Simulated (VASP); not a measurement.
# Si11N16 (a cell with a defect) in VASP: single point with PBE

Aim: the single point of Si11N16 (a cell with a defect) with PBE.

Program: VASP 6.6.1. These are calculated values, not measurements. Logs are shortened: lines on timing, memory, paths and dates and some standing lists are left out, and cuts for length are marked.

## 1. The cell of the first run

The cell holds a defect, 27 atoms: a = 7.664 Å, b = 7.664 Å, c = 5.853 Å, α = 90.00°, β = 90.00°, γ = 120.00°.

## 2. Single point, PBE

INCAR

```
SYSTEM = Si11N16
  PREC = Accurate
  ENCUT = 520
  EDIFF = 1E-6
  ISMEAR = -1
  SIGMA = 0.01
  LREAL = .FALSE.
  LASPH = .TRUE.
  NELM = 120
  ALGO = Normal
  ISIF = 2
  LWAVE = .FALSE.
  LCHARG = .FALSE.
  GGA = PE
  NBANDS = 81
  GGA_COMPAT = .FALSE.
```

KPOINTS

```
Automatic mesh
0
Gamma
  1 1 1
  0.25 0.25 0.25
```

POSCAR

```
Si11N16
1.0
    7.6639217100      0.0000000000      0.0000000000
   -3.8319608600      6.6371509000      0.0000000000
    0.0000000000      0.0000000000      5.8525451500
Si N
11 16
Direct
    0.2317503854      0.8272141842      0.3636055308
    0.4263119828      0.2021958616     -0.3731141492
    0.8241856456      0.5844477602      0.1278276202
    0.1619604951      0.4207154085      0.3780321291
    0.5976069387      0.7641106721      0.3739594853
    0.7690558888      0.1698360689      0.1257042668
    0.2317503670      0.8267583830      0.8892718945
    0.8308711832      0.5934278450      0.6271393026
    0.1603966211      0.4201945580      0.8662904800
    0.5983500901      0.7643115596      0.8752638477
    0.7674348060      0.1661989792      0.6257111225
    0.3383763925      0.6692771459      0.3728396350
    0.6899576039      0.3343442896      0.1306267727
    0.9708442274      0.6707221670      0.3786295828
    0.2988896083      0.9670758687      0.1263424869
    0.6654038235      0.6891358948      0.1247173765
    0.3025014817      0.3154171689      0.5052753751
    0.0457755660      0.3140273630      0.1222055231
    0.7096773734      0.0249790925      0.3765650540
    0.3388198103      0.6685442910      0.8756192198
    0.6719145638      0.3299386180      0.6345640148
    0.9709316796      0.6685806750      0.8758351735
    0.3010394269      0.9540793600      0.6267164775
    0.6702677576      0.6934228552      0.6246986585
    0.2959325609      0.3106243983      0.7386477421
    0.0140787992      0.3547971705      0.6210503038
    0.7108433817      0.0250760506      0.8742381167
```

Potentials or basis: VASP PAW PBE potentials, release 64 (Si, N).

Started as:

```console
> cat potpaw_PBE.64/Si/POTCAR potpaw_PBE.64/N/POTCAR > POTCAR
> mpirun -np 1 vasp_std > vasp.out
```

OUTCAR:

```text
SYSTEM = Si11N16
   PREC = Accurate
   ENCUT = 520
   EDIFF = 1E-6
   ISMEAR = -1
   LREAL = .FALSE.
   LASPH = .TRUE.
   NELM = 120
   ISIF = 2
   GGA = PE

 ion  position               nearest neighbor table
   1  0.232  0.827  0.364-  15 1.67  14 1.75  23 1.76  12 1.77   7 2.78   4 2.89   2 2.93   3 3.05
                             5 3.07   7 3.08   8 3.09
   2  0.426  0.202  0.627-  21 1.63  23 1.65  25 1.72  17 1.73  11 2.76   7 2.93   1 2.93   8 3.05

   3  0.824  0.584  0.128-  13 1.66  16 1.76  14 1.76  22 1.77   8 2.92   8 2.93   6 2.99   1 3.05
                             7 3.06   5 3.06  10 3.08
   4  0.162  0.421  0.378-  12 1.70  18 1.72  26 1.73  17 1.80   9 2.86   1 2.89   9 3.00  11 3.02
                             6 3.03   5 3.05
   5  0.598  0.764  0.374-  19 1.74  16 1.74  12 1.74  24 1.75  10 2.92  10 2.93   4 3.05  11 3.06
                             3 3.06   6 3.07   8 3.07   1 3.07
   6  0.769  0.170  0.126-  13 1.65  19 1.76  27 1.76  18 1.84  11 2.93  11 2.93   3 2.99   4 3.03
                             9 3.04   5 3.07  10 3.07
   7  0.232  0.827  0.889-  15 1.67  22 1.75  23 1.75  20 1.77   1 2.78   9 2.88   2 2.93   3 3.06
                             1 3.08  10 3.08   8 3.08
   8  0.831  0.593  0.627-  14 1.73  22 1.73  24 1.75  21 1.76   3 2.92   3 2.93   2 3.05  10 3.06
                            11 3.06   5 3.07   7 3.08   1 3.09
   9  0.160  0.420  0.866-  20 1.70  18 1.72  26 1.73  25 1.79   4 2.86   7 2.88   4 3.00  11 3.00
                             6 3.04  10 3.06
  10  0.598  0.764  0.875-  27 1.74  16 1.74  20 1.74  24 1.75   5 2.92   5 2.93  11 3.05   8 3.06
                             9 3.06   6 3.07   3 3.08   7 3.08
  11  0.767  0.166  0.626-  26 1.71  27 1.73  19 1.74  21 1.74   2 2.76   6 2.93   6 2.93   9 3.00
                             4 3.02  10 3.05   5 3.06   8 3.06
  12  0.338  0.669  0.373-   4 1.70   5 1.74   1 1.77
  13  0.690  0.334  0.131-   6 1.65   3 1.66
  14  0.971  0.671  0.379-   8 1.73   1 1.75   3 1.76
  15  0.299  0.967  0.126-   1 1.67   7 1.67
  16  0.665  0.689  0.125-  10 1.74   5 1.74   3 1.76
  17  0.303  0.315  0.505-  25 1.37   2 1.73   4 1.80
  18  0.046  0.314  0.122-   9 1.72   4 1.72   6 1.84
  19  0.710  0.025  0.377-  11 1.74   5 1.74   6 1.76
  20  0.339  0.669  0.876-   9 1.70  10 1.74   7 1.77
  21  0.672  0.330  0.635-   2 1.63  11 1.74   8 1.76
  22  0.971  0.669  0.876-   8 1.73   7 1.75   3 1.77
  23  0.301  0.954  0.627-   2 1.65   7 1.75   1 1.76
  24  0.670  0.693  0.625-   8 1.75  10 1.75   5 1.75
  25  0.296  0.311  0.739-  17 1.37   2 1.72   9 1.79
  26  0.014  0.355  0.621-  11 1.71   4 1.73   9 1.73
  27  0.711  0.025  0.874-  11 1.73  10 1.74   6 1.76

  LATTYP: Found a hexagonal cell.
 ALAT       =     7.6639217100
 C/A-ratio  =     0.7636488695

  Lattice vectors:

 A1 = (   7.6639217100,   0.0000000000,   0.0000000000)
 A2 = (  -3.8319608600,   6.6371509000,   0.0000000000)
 A3 = (   0.0000000000,   0.0000000000,   5.8525451500)

Analysis of symmetry for initial positions (statically):
=====================================================================
 Subroutine PRICEL returns:
 Original cell was already a primitive cell.

 Routine SETGRP: Setting up the symmetry group for a
 hexagonal supercell.

 Subroutine GETGRP returns: Found  1 space group operations
 (whereof  1 operations were pure point group operations)
 out of a pool of 24 trial point group operations.

The static configuration has the point symmetry C_1 .

Analysis of symmetry for dynamics (positions and initial velocities):
=====================================================================
 Subroutine PRICEL returns:
 Original cell was already a primitive cell.

 Routine SETGRP: Setting up the symmetry group for a
 hexagonal supercell.

 Subroutine GETGRP returns: Found  1 space group operations
 (whereof  1 operations were pure point group operations)
 out of a pool of 24 trial point group operations.

The dynamic configuration has the point symmetry C_1 .

 Subroutine INISYM returns: Found  1 space group operations
 (whereof  1 operations are pure point group operations),
 and found     1 'primitive' translations

----------------------------------------------------------------------------------------

                                     Primitive cell

  volume of cell :     297.6991

  direct lattice vectors                    reciprocal lattice vectors
[... 67 lines left out ...]

 KPOINTS: Automatic mesh

Automatic generation of k-mesh.
 Grid dimensions read from file:
 generate k-points for:    1    1    1

 Generating k-lattice:

  Cartesian coordinates                     Fractional coordinates (reciprocal lattice)
     0.130481500  0.075333529  0.000000000     1.000000000 -0.000000000  0.000000000
     0.000000000  0.150667058  0.000000000     0.000000000  1.000000000  0.000000000
     0.000000000  0.000000000  0.170865833     0.000000000  0.000000000  1.000000000

  Length of vectors
     0.150667058  0.150667058  0.170865833

  Shift w.r.t. Gamma in fractional coordinates (k-lattice)
     0.250000000  0.250000000  0.250000000

 Subroutine IBZKPT returns following result:
 ===========================================

 Found      6 irreducible k-points:

 Following reciprocal coordinates:
            Coordinates               Weight
  0.250000  0.250000  0.250000      2.000000
 -0.250000  0.500000  0.250000      2.000000
  0.500000  0.250000  0.250000      2.000000
 -0.250000 -0.250000  0.250000      2.000000
  0.250000  0.500000  0.250000      2.000000
  0.500000 -0.250000  0.250000      2.000000
   k-points           NKPTS =      6   k-points in BZ     NKDIM =      6   number of bands    NBANDS=     81
   number of dos      NEDOS =    301   number of ions     NIONS =     27
   total plane-waves  NPLWV = 172800
   dimension x,y,z NGX =    60 NGY =   60 NGZ =   48
   dimension x,y,z NGXF=   120 NGYF=  120 NGZF=   96
   ions per type =              11  16
   NGX,Y,Z   is equivalent  to a cutoff of  13.02, 13.02, 13.63 a.u.
   NGXF,Y,Z  is equivalent  to a cutoff of  26.03, 26.03, 27.27 a.u.
 SYSTEM =  Si11N16
   PREC   = accura    normal or accurate (medium, high low for compatibility)
   ISTART =      0    job   : 0-new  1-cont  2-samecut
   ICHARG =      2    charge: 1-file 2-atom 10-const
   ISPIN  =      1    spin polarized calculation?
   LNONCOLLINEAR =      F non collinear calculations
   LSORBIT =      F    spin-orbit coupling
   LASPH  =      T    aspherical Exc in radial PAW
   ENCUT  =  520.0 eV  38.22 Ry    6.18 a.u.  14.25 14.25 10.88*2*pi/ulx,y,z
   NELM   =    120;   NELMIN=  2; NELMDL= -5     # of ELM steps
   EDIFF  = 0.1E-05   stopping-criterion for ELM
   LREAL  =      F    real-space projection
   EDIFFG = 0.1E-04   stopping-criterion for IOM
   NSW    =      0    number of steps for IOM
   IBRION =     -1    ionic relax: 0-MD 1-quasi-New 2-CG
   NFREE  =      0    steps in history (QN), initial steepest desc. (CG)
   ISIF   =      2    stress and relaxation
   ISYM   =      2    0-nonsym 1-usesym 2-fastsym
   POTIM  = 0.5000    time-step for ionic-motion
   TEBEG  =    0.0;   TEEND  =   0.0 temperature during run
   PSTRESS=    0.0 pullay stress
   NELECT =     124.0000    total number of electrons
   NUPDOWN=      -1.0000    fix difference up-down
   EMIN   =  10.00;   EMAX   =-10.00  energy-range for DOS
   EFERMI =   0.00;   METHOD = LEGACY
   ISMEAR =    -1;   SIGMA  =   0.01  broadening in eV -4-tet -1-fermi 0-gaus
   EFERMI_NEDOS =   21; number of points for ismear=-14 and -15
   IALGO  =     38    algorithm
   IMIX   =      4    mixing-type and parameters
     AMIX     =   0.40;   BMIX     =  1.00
     AMIX_MAG =   1.60;   BMIX_MAG =  1.00
  volume/ion in A,a.u.               =      11.03        74.41
  Fermi-wavevector in a.u.,A,eV,Ry     =   1.222615  2.310406 20.337802  1.494786
  Thomas-Fermi vector in A             =   2.357755
   LORBIT       =      0    0 simple, 1 ext, 2 COOP (PROOUT), +10 PAW based schemes
   GGA     = PE    functional components
   LHFCALC =     F    Hartree Fock is set to
   AEXX    =    0.0000 exact exchange contribution
   IVDW    =     0    specifies the selected vdW correction
   LEPSILON=     F    determine dielectric tensor
   LRPA    =     F    only Hartree local field effects (RPA)
 non-spin polarized calculation
  energy-cutoff  :      520.00
  volume of cell :      297.70
 maximum number of plane-waves:      8005
 NGX is ok and might be reduce to    60
   NGX = 29   NGY = 29   NGZ = 21

 number of electron     123.9999998 magnetization

 Free energy of the ion-electron system (eV)
  ---------------------------------------------------
  ext. energy  EPLUGINS =         0.00000000
  ---------------------------------------------------
  free energy    TOTEN  =      -212.89909486 eV

  energy without entropy =     -212.88985746  energy(sigma->0) =     -212.89447616

 E-fermi :   5.8947     XC(G=0): -10.3941

 val. band max:        5.8844360121   @ k =   0.5000   0.2500   0.2500
 cond. band min:       5.9035364280   @ k =   0.2500   0.5000   0.2500
 fundamental gap:      0.0191004159
 Fermi energy:         5.8946842143

 k-point     1 :       0.2500    0.2500    0.2500
  band No.  band energies     occupation
      1     -15.7140      2.00000
      2     -11.6423      2.00000
      3     -11.4501      2.00000
      4     -10.7364      2.00000
      5     -10.5045      2.00000
      6     -10.3209      2.00000
[... 451 lines left out ...]
     73      12.0598      0.00000
     74      12.1655      0.00000
 [bands above 74 left out]

------------------------ aborting loop because EDIFF is reached ----------------------------------------

  FORCE on cell =-STRESS in cart. coord.  units (eV):
  Direction    XX          YY          ZZ          XY          YZ          ZX
  --------------------------------------------------------------------------------------
  -------------------------------------------------------------------------------------
  Total       18.9146908     14.8603906     -0.8312034     -1.1174089     -0.1471372      0.3368672
  in kB      101.7963733     79.9766638     -4.4734270     -6.0137477     -0.7918729      1.8129750
  external PRESSURE =      59.0998700 kB  Pullay stress =       0.0000000 kB

 VOLUME and BASIS-vectors are now :
 -----------------------------------------------------------------------------
  energy-cutoff  :      520.00
  volume of cell :      297.70
      direct lattice vectors                 reciprocal lattice vectors
     7.663921710  0.000000000  0.000000000     0.130481500  0.075333529  0.000000000
    -3.831960860  6.637150900  0.000000000     0.000000000  0.150667058  0.000000000
     0.000000000  0.000000000  5.852545150     0.000000000  0.000000000  0.170865833

 POSITION                                       TOTAL-FORCE (eV/Angst)
 -----------------------------------------------------------------------------------
     -1.39374      5.49035      2.12802         0.003599      0.022724      0.003157
      2.49242      1.34200      3.66888        -0.137508      0.000713     -0.057377
      4.07691      3.87907      0.74812        -0.041760      0.006218     -0.125826
     -0.37091      2.79235      2.21245         0.100129     -0.042020     -0.015408
      1.65197      5.07152      2.18861         0.016350     -0.076432      0.053225
      5.24318      1.12723      0.73569         0.071285     -0.022731     -0.024279
[... 19 lines left out ...]
     -1.25167      2.35484      3.63472        -0.153766     -0.090512      0.094716
      5.35176      0.16643      5.11652        -0.023914      0.078412      0.001244
 -----------------------------------------------------------------------------------
    total drift:                                0.000303     -0.000478     -0.000050

  FREE ENERGIE OF THE ION-ELECTRON SYSTEM (eV)
  ---------------------------------------------------
  free  energy   TOTEN  =      -212.8990948576 eV

  energy  without entropy=     -212.8898574587  energy(sigma->0) =     -212.89447616
```

It took 8.4 min on 1 thread of Intel Xeon (Emerald Rapids), shared host; peak memory 0.46 GiB.

What came out:

```yaml
Free_energy: -212.8991 eV
Pressure: 5.9 GPa
Largest_force: 0.362 eV/Å
Band_gap_on_the_k_mesh: 0.02 eV
```

Forces in eV/Å, atoms in the order of the input:
```
Si   0.004  0.023  0.003
Si  -0.138  0.001 -0.057
Si  -0.042  0.006 -0.126
Si   0.100 -0.042 -0.015
Si   0.016 -0.076  0.053
Si   0.071 -0.023 -0.024
Si   0.035 -0.037  0.027
Si  -0.041 -0.100  0.046
Si   0.099  0.072 -0.082
Si  -0.054 -0.110 -0.010
Si   0.108  0.072 -0.062
N   -0.032 -0.064  0.029
N   -0.007  0.044  0.053
N    0.078 -0.008 -0.169
N    0.011  0.056 -0.039
N    0.040  0.009  0.061
N   -0.102 -0.073 -0.201
N   -0.125 -0.063  0.130
N    0.008  0.071  0.043
N   -0.084 -0.061 -0.007
N    0.144  0.157 -0.160
N    0.076  0.075  0.131
N    0.016 -0.078 -0.077
N    0.004  0.022  0.025
N   -0.010  0.142  0.333
N   -0.154 -0.091  0.095
N   -0.024  0.078  0.001
```

Levels at points of the mesh, in eV from the valence-band top:
```
           k point  band 59  band 60  band 61  band 62  band 63  band 64  band 65  band 66
(0.25, 0.25, 0.25)    -0.90    -0.45    -0.15    -0.05     0.07     4.84     4.94     5.00
```
